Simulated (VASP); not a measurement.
# PbO (P6_3mc) in VASP: settings compared, part 2 of 2

VASP 6.6.1. The steps go on from the part before.

### 4 Single point, LDA

INCAR reads:

```
ALGO = Normal ; EDIFF = 1E-6
ENCUT = 600 ; GGA_COMPAT = F
ISIF = 2 ; ISMEAR = 0
LASPH = T ; LCHARG = T
LELF = T ; LREAL = F
LVHAR = T ; LWAVE = F
NBANDS = 28 ; NELM = 120
PREC = Accurate ; SIGMA = 0.01
```

KPOINTS reads:

```
k-points
0
Gamma
  3 3 2
```

POSCAR reads:

```
PbO
1.0
    4.1968627369      0.0000000000      0.0000000000
   -2.0984313684      3.6345897463      0.0000000000
    0.0000000000      0.0000000000      5.6222893323
Pb O
2 2
Direct
    0.3333333333      0.6666666667     -0.0195315470
    0.6666666667      0.3333333333      0.4804684530
    0.3333333333      0.6666666667      0.3945315470
    0.6666666667      0.3333333333      0.8945315470
```

Potentials or basis: VASP PAW LDA potentials, release 64 (Pb_d, O).

Run with:

```sh
cat potpaw_LDA.64/Pb_d/POTCAR potpaw_LDA.64/O/POTCAR > POTCAR
mpirun -np 1 vasp_std > vasp.out
```

OUTCAR:

```text
EDIFF = 1E-6
   ENCUT = 600
   ISIF = 2
   ISMEAR = 0
   LASPH = T
   LREAL = F
   NELM = 120
   PREC = Accurate

 ion  position               nearest neighbor table
   1  0.333  0.667  0.980-   3 2.33   4 2.47   4 2.47   4 2.47   2 3.71   2 3.71   2 3.71   2 3.71
                             2 3.71   2 3.71
   2  0.667  0.333  0.480-   4 2.33   3 2.47   3 2.47   3 2.47   1 3.71   1 3.71   1 3.71   1 3.71
                             1 3.71   1 3.71
   3  0.333  0.667  0.395-   1 2.33   2 2.47   2 2.47   2 2.47
   4  0.667  0.333  0.895-   2 2.33   1 2.47   1 2.47   1 2.47

  LATTYP: Found a hexagonal cell.
 ALAT       =     4.1968627369
 C/A-ratio  =     1.3396409854

  Lattice vectors:

 A1 = (   4.1968627369,   0.0000000000,   0.0000000000)
 A2 = (  -2.0984313684,   3.6345897463,   0.0000000000)
 A3 = (   0.0000000000,   0.0000000000,   5.6222893323)

Analysis of symmetry for initial positions (statically):
=====================================================================
 Subroutine PRICEL returns:
 Original cell was already a primitive cell.
[... 155 lines left out ...]

  energy without entropy =      -23.43147863  energy(sigma->0) =      -23.43147863

 E-fermi :   4.3923     XC(G=0):  -9.9264

 val. band max:        4.2973503451   @ k =   0.3333   0.3333   0.5000
 cond. band min:       6.2539966433   @ k =   0.3333   0.0000   0.5000
 fundamental gap:      1.9566462982
 Fermi energy:         4.3922583818

 k-point     1 :       0.0000    0.0000    0.0000
  band No.  band energies     occupation
      1     -13.2370      2.00000
      2     -12.9879      2.00000
      3     -11.7483      2.00000
      4     -11.7483      2.00000
      5     -11.7098      2.00000
      6     -11.7098      2.00000
[... 175 lines left out ...]
     27      14.4854      0.00000
     28      14.4854      0.00000

------------------------ aborting loop because EDIFF is reached ----------------------------------------

  FORCE on cell =-STRESS in cart. coord.  units (eV):
  Direction    XX          YY          ZZ          XY          YZ          ZX
  --------------------------------------------------------------------------------------
  -------------------------------------------------------------------------------------
  Total       -2.1695937     -2.1695937     -0.7184705     -0.0000000      0.0000000      0.0000000
  in kB      -40.5317764    -40.5317764    -13.4222757     -0.0000000      0.0000000      0.0000000
  external PRESSURE =     -31.4952761 kB  Pullay stress =       0.0000000 kB

 VOLUME and BASIS-vectors are now :
 -----------------------------------------------------------------------------
  energy-cutoff  :      600.00
  volume of cell :       85.76
      direct lattice vectors                 reciprocal lattice vectors
     4.196862737  0.000000000  0.000000000     0.238273220  0.137567108  0.000000000
    -2.098431368  3.634589746  0.000000000     0.000000000  0.275134216  0.000000000
     0.000000000  0.000000000  5.622289332     0.000000000  0.000000000  0.177863490

 POSITION                                       TOTAL-FORCE (eV/Angst)
 -----------------------------------------------------------------------------------
     -0.00000      2.42306      5.51248        -0.000000      0.000000      0.152222
      2.09843      1.21153      2.70133         0.000000     -0.000000      0.152222
     -0.00000      2.42306      2.21817         0.000000      0.000000     -0.152222
      2.09843      1.21153      5.02932         0.000000      0.000000     -0.152222
 -----------------------------------------------------------------------------------
    total drift:                               -0.000000      0.000000      0.000994

  FREE ENERGIE OF THE ION-ELECTRON SYSTEM (eV)
  ---------------------------------------------------
  free  energy   TOTEN  =       -23.4314786335 eV

  energy  without entropy=      -23.4314786335  energy(sigma->0) =      -23.43147863
```

OSZICAR:

```text
N       E                     dE             d eps       ncg     rms          rms(c)
DAV:   1     0.500181476425E+03    0.50018E+03   -0.21806E+04   336   0.183E+03
DAV:   2     0.449287023971E+02   -0.45525E+03   -0.43655E+03   352   0.483E+02
DAV:   3    -0.246828807382E+02   -0.69612E+02   -0.68035E+02   432   0.195E+02
DAV:   4    -0.279770756623E+02   -0.32942E+01   -0.32869E+01   396   0.441E+01
DAV:   5    -0.280843145021E+02   -0.10724E+00   -0.10723E+00   432   0.872E+00    0.122E+01
DAV:   6    -0.240983209763E+02    0.39860E+01   -0.28512E+01   504   0.365E+01    0.735E+00
DAV:   7    -0.235101971406E+02    0.58812E+00   -0.49443E+00   448   0.153E+01    0.229E+00
DAV:   8    -0.234479374835E+02    0.62260E-01   -0.89022E-01   368   0.634E+00    0.112E+00
DAV:   9    -0.234314725680E+02    0.16465E-01   -0.44313E-02   408   0.154E+00    0.314E-01
DAV:  10    -0.234321026962E+02   -0.63013E-03   -0.98956E-03   392   0.613E-01    0.221E-01
DAV:  11    -0.234314669452E+02    0.63575E-03   -0.20964E-03   408   0.304E-01    0.242E-02
DAV:  12    -0.234314817999E+02   -0.14855E-04   -0.11276E-04   488   0.596E-02    0.116E-02
DAV:  13    -0.234314786735E+02    0.31264E-05   -0.13726E-05   392   0.321E-02    0.259E-03
DAV:  14    -0.234314786335E+02    0.40029E-07   -0.16197E-06   204   0.115E-02
   1 F= -.23431479E+02 E0= -.23431479E+02  d E =-.952759E-42
```

Run time: 22 s. Hardware: 1 thread of Intel Xeon 8481C, shared host; peak memory 0.2 GiB.

Results:

```
Free energy            : -23.4315 eV
Pressure               : -3.1 GPa
Largest force          : 0.152 eV/Å
Band gap on the k mesh : 1.96 eV (least direct gap 2.00 eV)
```

Forces on the atoms (eV/Å):
```
Pb   0.000  0.000  0.152
Pb   0.000  0.000  0.152
O    0.000  0.000 -0.152
O    0.000  0.000 -0.152
```

Stress tensor (GPa, compression positive):
```
-4.05  0.00  0.00
 0.00 -4.05  0.00
 0.00  0.00 -1.34
```

Caveat: the k points lie up to 0.58 Å⁻¹ apart; the structure was generated, so it needn't be the stable form of PbO; spin-orbit coupling is left out, which moves the levels of the heavy elements. A k mesh can miss the band edges.

### 5 The runs side by side

| level | potentials or basis | k mesh | cutoff (eV) | gap on the mesh (eV) | pressure (GPa) | largest force (eV/Å) |
| --- | --- | --- | --- | --- | --- | --- |
| PBE | VASP PAW PBE potentials, release 64 (Pb_d, O) | 3 × 3 × 2 | 600 | 2.04 | 2.6 | 0.02 |
| r2SCAN | VASP PAW PBE potentials, release 64 (Pb_d, O) | 6 × 6 × 2 | 660 | 2.03 | 0.5 | 0.07 |
| LDA | VASP PAW LDA potentials, release 64 (Pb_d, O) | 3 × 3 × 2 | 600 | 1.96 | -3.1 | 0.15 |

Alike in all rows: task single point; no spin polarisation; cell as given; smearing gaussian 0.01 eV.

Caveats: all runs use coarse meshes; the structure was generated, so it needn't be the stable form of PbO; spin-orbit coupling is left out, which moves the levels of the heavy elements; the PAW data sets were made with another functional, which shifts forces and pressure a little (at least some runs).

Absolute energies hang on the potentials; compare differences alone.
